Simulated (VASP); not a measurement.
# ZrB (Fm-3m) in VASP: a series of runs

Aim: see how the results for ZrB move with the level of theory and the settings. Levels: PBE, LDA+U. Tasks: elastic constants, single point.

All numbers are computed with VASP 6.6.1; they aren't measurements. Logs are shortened: lines on timing, memory, paths and dates and some standing lists are left out, and cuts for length are marked.

### Step 1. The cell of the first run

The structure is cubic, space group Fm-3m (No. 225). Conventional cell: a = 4.650 Å, b = 4.650 Å, c = 4.650 Å, α = 90.00°, β = 90.00°, γ = 90.00°. Within 3.1 Å of Zr (site symmetry m-3m) lie 6 B at 2.33 Å. Within 3.1 Å of B (site symmetry m-3m) lie 6 Zr at 2.33 Å.

### Step 2. Elastic constants, PBE

File INCAR:

```
  ALGO = Normal
  EDIFF = 1E-8
  ENCUT = 600
  GGA = PE
  IBRION = 6
  ISIF = 3
  ISMEAR = -1
  LASPH = T
  LCHARG = F
  LREAL = F
  LWAVE = F
  NBANDS = 14
  NELM = 80
  NFREE = 2
  NSW = 1
  POTIM = 0.015
  PREC = Accurate
  SIGMA = 0.05
```

File KPOINTS:

```
k-points
0
Gamma
  7 7 7
```

File POSCAR:

```
ZrB
1.0
    0.0000000000      2.3250000000      2.3250000000
    2.3250000000      0.0000000000      2.3250000000
    2.3250000000      2.3250000000      0.0000000000
Zr B
1 1
Direct
    0.0000000000      0.0000000000      0.0000000000
    0.5000000000      0.5000000000      0.5000000000
```

Potentials or basis: VASP PAW PBE potentials, release 64 (Zr_sv, B).

Run with:

```sh
$ cat potpaw_PBE.64/Zr_sv/POTCAR potpaw_PBE.64/B/POTCAR > POTCAR
$ mpirun -np 1 vasp_std > vasp.out
```

OUTCAR:

```text
EDIFF = 1E-8
   ENCUT = 600
   GGA = PE
   IBRION = 6
   ISIF = 3
   ISMEAR = -1
   LASPH = T
   LREAL = F
   NELM = 80
   NFREE = 2
   NSW = 1
   POTIM = 0.015
   PREC = Accurate

 ion  position               nearest neighbor table
   1  0.000  0.000  0.000-   2 2.33   2 2.33   2 2.33   2 2.33   2 2.33   2 2.33
   2  0.500  0.500  0.500-   1 2.33   1 2.33   1 2.33   1 2.33   1 2.33   1 2.33

  LATTYP: Found a face centered cubic cell.
 ALAT       =     4.6500000000

  Lattice vectors:

 A1 = (   0.0000000000,   2.3250000000,   2.3250000000)
 A2 = (   2.3250000000,   0.0000000000,   2.3250000000)
 A3 = (   2.3250000000,   2.3250000000,   0.0000000000)

Analysis of symmetry for initial positions (statically):
=====================================================================
 Subroutine PRICEL returns:
 Original cell was already a primitive cell.

 Routine SETGRP: Setting up the symmetry group for a
 face centered cubic supercell.

 Subroutine GETGRP returns: Found 48 space group operations
 (whereof 48 operations were pure point group operations)
 out of a pool of 48 trial point group operations.

The static configuration has the point symmetry O_h .

Analysis of symmetry for dynamics (positions and initial velocities):
=====================================================================
 Subroutine PRICEL returns:
 Original cell was already a primitive cell.

 Routine SETGRP: Setting up the symmetry group for a
 face centered cubic supercell.

 Subroutine GETGRP returns: Found 48 space group operations
 (whereof 48 operations were pure point group operations)
 out of a pool of 48 trial point group operations.

The dynamic configuration has the point symmetry O_h .

 Subroutine INISYM returns: Found 48 space group operations
 (whereof 48 operations are pure point group operations),
 and found     1 'primitive' translations

----------------------------------------------------------------------------------------

                                     Primitive cell

  volume of cell :      25.1362

  direct lattice vectors                    reciprocal lattice vectors
     0.000000000  2.325000000  2.325000000    -0.215053763  0.215053763  0.215053763
     2.325000000  0.000000000  2.325000000     0.215053763 -0.215053763  0.215053763
     2.325000000  2.325000000  0.000000000     0.215053763  0.215053763 -0.215053763

  length of vectors
     3.288046533  3.288046533  3.288046533     0.372484045  0.372484045  0.372484045

  position of ions in fractional coordinates (direct lattice)
     0.000000000  0.000000000  0.000000000
     0.500000000  0.500000000  0.500000000

  ion indices of the primitive-cell ions
   primitive index   ion index
                 1           1
                 2           2

----------------------------------------------------------------------------------------

 KPOINTS: k-points

Automatic generation of k-mesh.
 Grid dimensions read from file:
 generate k-points for:    7    7    7

 Generating k-lattice:

  Cartesian coordinates                     Fractional coordinates (reciprocal lattice)
    -0.030721966  0.030721966  0.030721966     0.142857143  0.000000000  0.000000000
[... 106 lines left out ...]

  FORCE on cell =-STRESS in cart. coord.  units (eV):
  Direction    XX          YY          ZZ          XY          YZ          ZX
  --------------------------------------------------------------------------------------
  -------------------------------------------------------------------------------------
  Total        5.4561004      5.4561004      5.4561004      0.0000000     -0.0000000     -0.0000000
  in kB      347.7715650    347.7715650    347.7715650      0.0000000     -0.0000000     -0.0000000
  external PRESSURE =     347.7715650 kB  Pullay stress =       0.0000000 kB
[... 89 lines left out ...]
  FREE ENERGIE OF THE ION-ELECTRON SYSTEM (eV)
  ---------------------------------------------------
  free  energy   TOTEN  =       -15.4847515169 eV

  energy  without entropy=      -15.4699725107  energy(sigma->0) =      -15.47736201

[... ionic steps 4 to 14 ...]

--------------------------------------- Ionic step       15  -------------------------------------------

 number of electron      15.0000000 magnetization

------------------------ aborting loop because EDIFF is reached ----------------------------------------
[... 67 lines left out ...]
--------------------------------------- Ionic step       17  -------------------------------------------

 number of electron      15.0000000 magnetization

 Free energy of the ion-electron system (eV)
  ---------------------------------------------------
  ext. energy  EPLUGINS =         0.00000000
  ---------------------------------------------------
  free energy    TOTEN  =       -15.57670221 eV

  energy without entropy =      -15.56191460  energy(sigma->0) =      -15.56930840

 E-fermi :   8.9589     XC(G=0): -12.2212

 val. band max:        8.9416180372   @ k =   0.4286   0.2857   0.1429
 cond. band min:       8.9624010413   @ k =   0.0000  -0.1429   0.1429
 fundamental gap:      0.0207830041
 Fermi energy:         8.9588702343

 k-point     1 :       0.0000    0.0000    0.0000
  band No.  band energies     occupation
      1     -37.7518      2.00000
      2     -15.4933      2.00000
      3     -15.4930      2.00000
      4     -15.4930      2.00000
      5       0.6857      2.00000
      6      10.9408      0.00000
      7      10.9408      0.00000
      8      10.9451      0.00000
      9      12.6436      0.00000
     10      12.7232      0.00000
     11      12.8336      0.00000
     12      12.8336      0.00000
     13      12.9099      0.00000
     14      20.1620      0.00000
[... 377 lines left out ...]
      1     -37.6222      2.00000
      2     -16.3797      2.00000
      3     -15.7245      2.00000
      4     -15.6143      2.00000
      5       4.7489      2.00000
      6       5.3878      2.00000
      7       7.8870      2.00000
      8       7.9602      2.00000
      9      14.3555      0.00000
     10      14.5162      0.00000
     11      15.8658      0.00000
     12      18.9421      0.00000
     13      20.6470      0.00000
     14      21.4765      0.00000

 [... further k-points ...]

------------------------ aborting loop because EDIFF is reached ----------------------------------------

  FORCE on cell =-STRESS in cart. coord.  units (eV):
  Direction    XX          YY          ZZ          XY          YZ          ZX
  --------------------------------------------------------------------------------------
  -------------------------------------------------------------------------------------
  Total        5.4642023      5.4550386      5.4550386      0.0000000      0.0000000      0.0000000
  in kB      348.2879812    347.7038857    347.7038857      0.0000000      0.0000000      0.0000000
  external PRESSURE =     347.8985842 kB  Pullay stress =       0.0000000 kB
[... 17 lines left out ...]
  FREE ENERGIE OF THE ION-ELECTRON SYSTEM (eV)
  ---------------------------------------------------
  free  energy   TOTEN  =       -15.5767022080 eV

  energy  without entropy=      -15.5619145997  energy(sigma->0) =      -15.56930840

 INTERNAL STRAIN TENSORS FROM STRAINED CELLS
 ============================================

 INTERNAL STRAIN TENSOR FOR ION    1 for displacements in x,y,z  (eV/Angst):
          X           Y           Z          XY          YZ          ZX
  --------------------------------------------------------------------------------
  x     0.00000     0.00000    -0.00000     0.00000    -0.00000     0.00000
  y    -0.00000    -0.00000     0.00000    -0.00000    -0.00000    -0.00000
  z     0.00000     0.00000     0.00000     0.00000     0.00000     0.00000

 INTERNAL STRAIN TENSORS FROM DISPLACED ATOMS
 ============================================

 INTERNAL STRAIN TENSOR FOR ION    1 for displacements in x,y,z  (eV/Angst):
          X           Y           Z          XY          YZ          ZX
  --------------------------------------------------------------------------------
  x     0.00000     0.00000     0.00000     0.00000     0.00000     0.00000
  y     0.00000     0.00000     0.00000     0.00000     0.00000     0.00000
  z     0.00000     0.00000     0.00000     0.00000     0.00000     0.00000

 INTERNAL STRAIN TENSOR FOR ION    2 for displacements in x,y,z  (eV/Angst):
          X           Y           Z          XY          YZ          ZX
  --------------------------------------------------------------------------------
  x     0.00000     0.00000     0.00000     0.00000     0.00000     0.00000
  y     0.00000     0.00000     0.00000     0.00000     0.00000     0.00000
  z     0.00000     0.00000     0.00000     0.00000     0.00000     0.00000

 Eigenvectors and eigenvalues of the dynamical matrix
 ----------------------------------------------------

   1 f  =   15.455461 THz    97.109525 2PiTHz  515.538684 cm-1    63.918622 meV
             X         Y         Z           dx          dy          dz
      0.000000  0.000000  0.000000     0.000000    0.325597    0.000000
      2.325000  2.325000  2.325000     0.000000   -0.945509    0.000000
[... 21 lines left out ...]
   6 f/i=    0.001498 THz     0.009410 2PiTHz    0.049957 cm-1     0.006194 meV
             X         Y         Z           dx          dy          dz
      0.000000  0.000000  0.000000     0.000000    0.000000    0.945509
      2.325000  2.325000  2.325000     0.000000    0.000000    0.325597

--------------------------------------------------------------------------------------------------------

 ELASTIC MODULI CONTR FROM IONIC RELAXATION (kBar)
 Direction    XX          YY          ZZ          XY          YZ          ZX
 --------------------------------------------------------------------------------
 XX           0.0000      0.0000      0.0000      0.0000      0.0000      0.0000
 YY           0.0000      0.0000      0.0000      0.0000      0.0000      0.0000
 ZZ           0.0000      0.0000      0.0000      0.0000      0.0000      0.0000
 XY           0.0000      0.0000      0.0000      0.0000      0.0000      0.0000
 YZ           0.0000      0.0000      0.0000      0.0000      0.0000      0.0000
 ZX           0.0000      0.0000      0.0000      0.0000      0.0000      0.0000
 --------------------------------------------------------------------------------

 TOTAL ELASTIC MODULI (kBar)
 Direction    XX          YY          ZZ          XY          YZ          ZX
 --------------------------------------------------------------------------------
 XX        5768.9648    842.1923    842.1923      0.0000      0.0000      0.0000
 YY         842.1923   5768.9648    842.1923     -0.0000      0.0000     -0.0000
 ZZ         842.1923    842.1923   5768.9648      0.0000      0.0000      0.0000
 XY           0.0000     -0.0000      0.0000    146.3388     -0.0000      0.0000
 YZ           0.0000      0.0000      0.0000     -0.0000    146.3388      0.0000
 ZX           0.0000     -0.0000      0.0000      0.0000      0.0000    146.3388
 --------------------------------------------------------------------------------
```

Wall time 5 min (1 thread of Intel Xeon Platinum 8259CL at 2.50GHz (Skylake/Cascade Lake), shared host); peak memory 0.22 GiB.

Results:

```
Elastic constants C11, C12, C44 : 612, 119, 15 GPa
Voigt bulk modulus              : 283 GPa
Highest phonon frequency at Γ   : 516 cm⁻¹
```

Phonon frequencies in cm⁻¹ (negative: imaginary):
```tsv
q point	frequencies
(0.000, 0.000, 0.000)	0 0 0 516 516 516
```

Elastic tensor in Voigt notation (GPa, in the Cartesian axes of the cell as first typed):
```
612 119 119   0   0   0
119 612 119   0   0   0
119 119 612   0   0   0
  0   0   0  15   0   0
  0   0   0   0  15   0
  0   0   0   0   0  15
```

Clamped-ion elastic tensor (GPa):
```
612 119 119   0   0   0
119 612 119   0   0   0
119 119 612   0   0   0
  0   0   0  15   0   0
  0   0   0   0  15   0
  0   0   0   0   0  15
```

Pressure term: the cell is under a pressure of 34.8 GPa, the mean of the first three numbers on the first "in kB" line of OUTCAR. By the convention of its IBRION = 6 tables, VASP leaves the pressure out of the nine constants of the upper-left block (C11, C12, …, C33). The slopes of stress against strain, which give the moduli and decide stability, include it. So 34.8 GPa was added to those nine, and the others, such as C44, are unchanged. That makes C11 612 GPa in place of 577, and the Voigt bulk modulus 283 GPa in place of 248. The table in the OUTCAR excerpt is as VASP printed it.

Caveat: the cell is under stress, which shifts elastic constants.

### Step 3. Single point, LDA+U, non-collinear spin, zero start, spin-orbit coupling

File INCAR:

```
SYSTEM = ZrB
PREC     = Accurate       ! precision mode
ENCUT    = 520            ! plane-wave cutoff, eV
EDIFF    = 1E-6           ! SCF threshold, eV
ISMEAR   = -1             ! smearing method
SIGMA    = 0.1            ! smearing width, eV
LREAL    = .FALSE.        ! projectors in reciprocal space
LASPH    = .TRUE.         ! aspherical terms in the spheres
NELM     = 150            ! most SCF steps
ALGO     = Normal         ! electronic algorithm
ISIF     = 2              ! what is computed and relaxed
LWAVE    = .FALSE.        ! write WAVECAR
LCHARG   = .TRUE.         ! write CHGCAR
MAGMOM   = 0 0 0 0 0 0    ! initial moments
LORBIT   = 11             ! projections on sites
LSORBIT  = .TRUE.         ! spin-orbit coupling
GGA_COMPAT= .FALSE.      
LORBMOM  = .TRUE.       
LMAXMIX  = 4              ! l up to which the mixer works
LDAU     = .TRUE.         ! DFT+U
LDAUTYPE = 2            
LDAUL    = 2 -1           ! shell
LDAUU    = 6.2 0          ! U, eV
LDAUJ    = 0 0          
LDAUPRINT= 1            
LVHAR    = .TRUE.       
NBANDS   = 27             ! bands
```

File KPOINTS:

```
Automatic mesh
0
G
  10 10 10
  0 0 0
```

POSCAR is that of step 2.

Potentials or basis: VASP PAW LDA potentials, release 64 (Zr_sv, B).

Run with:

```sh
$ cat potpaw_LDA.64/Zr_sv/POTCAR potpaw_LDA.64/B/POTCAR > POTCAR
$ mpirun -np 1 vasp_ncl > vasp.out
```

It took 21 s on 1 thread of Intel Xeon 6975P-C (Granite Rapids), shared host; peak memory 0.2 GiB.

It converged, with:

```
Free energy                                           : -12.9817 eV
Pressure                                              : 46.1 GPa
Net moment                                            : 0.00 μB per cell
Valence electrons inside the program's atomic spheres : Zr 9.90; B 2.00
```

Moments on the atoms (μB; x, y, z):
```
Zr  0.00 0.00 0.00
B   0.00 0.00 0.00
```

Caveat: the cell stands under pressure; the U is typed as a test and isn't derived for this compound.
